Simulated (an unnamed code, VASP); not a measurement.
Given: the input of a run of the unnamed code on HfSiO4.

The input input.yaml:

```yaml
crystal:
  lattice:
    - [-3.28625, 3.28625, 2.9816]
    - [3.28625, -3.28625, 2.9816]
    - [3.28625, 3.28625, -2.9816]
  atoms:
    - { symbol: Hf, position: [0.0, 0.0, 0.0] }
    - { symbol: Hf, position: [0.75, 0.25, 0.5] }
    - { symbol: Si, position: [0.5, 0.5, 0.0] }
    - { symbol: Si, position: [0.25, 0.75, 0.5] }
    - { symbol: O, position: [0.6802, 0.4957, 0.8155] }
    - { symbol: O, position: [0.2457, 0.9302, 0.3155] }
    - { symbol: O, position: [0.6802, 0.8647, 0.1845] }
    - { symbol: O, position: [0.6147, 0.9302, 0.6845] }
    - { symbol: O, position: [0.0698, 0.3853, 0.3155] }
    - { symbol: O, position: [0.5043, 0.3198, 0.1845] }
    - { symbol: O, position: [0.0698, 0.7543, 0.6845] }
    - { symbol: O, position: [0.1353, 0.3198, 0.8155] }
hamiltonian:
  xc: revpbe
  pseudopotentials: { kind: paw }
kpoints:
  mp_grid: { grid: [6, 6, 6] }
scf:
  occupations: { method: fermi_dirac, width: 0.05 }
output:
  forces: true
  stress: true
  eigenvalues: true
relax:
  f_tol: 0.01
  max_steps: 40
  cell: { stress_tol: 0.05 }
```

Potentials or basis: unnamed-code PAW.

Launch:

```bash
$ dft run input.yaml --threads 4 --pin off --max-ram 11264MiB --backend cpu --events-out ev --progress --plain --runs-dir out
```

**Question.** Translate it to VASP 6.6.1. Potentials there: VASP PAW PBE potentials, release 64 (Hf_pv, Si, O).

**Answer.** As run (the cutoff follows the program's own potentials):

File INCAR:

```
SYSTEM = HfSiO4
ALGO = Normal
EDIFF = 1E-6
EDIFFG = -0.01
ENCUT = 600
GGA = RE
IBRION = 2
ISIF = 3
ISMEAR = -1
LASPH = .TRUE.
LCHARG = .FALSE.
LREAL = .FALSE.
LWAVE = .FALSE.
NELM = 100
NSW = 60
PREC = Accurate
SIGMA = 0.05
```

KPOINTS

```
k-points
0
G
  6 6 6
  0 0 0
```

Contents of POSCAR:

```
HfSiO4
1.0
   -3.2862500000      3.2862500000      2.9816000000
    3.2862500000     -3.2862500000      2.9816000000
    3.2862500000      3.2862500000     -2.9816000000
Hf Si O
2 2 8
Direct
    0.0000000000      0.0000000000      0.0000000000
    0.7500000000      0.2500000000      0.5000000000
    0.5000000000      0.5000000000      0.0000000000
    0.2500000000      0.7500000000      0.5000000000
    0.6802000000      0.4957000000      0.8155000000
    0.2457000000      0.9302000000      0.3155000000
    0.6802000000      0.8647000000      0.1845000000
    0.6147000000      0.9302000000      0.6845000000
    0.0698000000      0.3853000000      0.3155000000
    0.5043000000      0.3198000000      0.1845000000
    0.0698000000      0.7543000000      0.6845000000
    0.1353000000      0.3198000000      0.8155000000
```

Potentials or basis: VASP PAW PBE potentials, release 64 (Hf_pv, Si, O).

Command:

```console
$ cat potpaw_PBE.64/Hf_pv/POTCAR potpaw_PBE.64/Si/POTCAR potpaw_PBE.64/O/POTCAR > POTCAR
$ mpirun -np 1 vasp_std > vasp.out
```

Both were run:

|  | VASP | unnamed code | unnamed code less VASP |
| --- | --- | --- | --- |
| gap on the k mesh at the Fermi level, each at its own relaxed structure (eV) | 5.31 | 5.30 | -0.012 |
| relaxed volume (Å³/atom) | 11.12 | 11.25 | +0.122 |
| relaxed length of the cell vector where the two differ most in proportion (Å) | 5.588 | 5.609 | +0.0208 |

VASP's potentials were made for PBE, not for revPBE. VASP's potentials hold 76 valence electrons a cell and the unnamed code's 108, so a difference there can come from the potentials and not from the codes.

Neither program's run includes spin-orbit coupling. Noted on the unnamed code's run: the plane-wave basis is chosen anew once the cell has moved, so the energies of steps on either side of that aren't comparable.

Time and hardware:

|  | unnamed code | VASP |
| --- | --- | --- |
| wall time | 35 s | not given |
| run on | 4 threads | 1 core |
| processor | Arm Neoverse V2 | Intel Xeon 6975P-C (Granite Rapids) |
| launch command | `dft run input.yaml --threads 4 --pin off --max-ram 11264MiB --backend cpu --events-out ev --progress --plain --runs-dir out` | `mpirun -np 1 vasp_std > vasp.out` |

Each time is that of a single run on a shared host, so it is rough. The unnamed code's time covers its whole relaxation, of 9 steps. The unnamed code was a development build. These times show the scale of the cost.
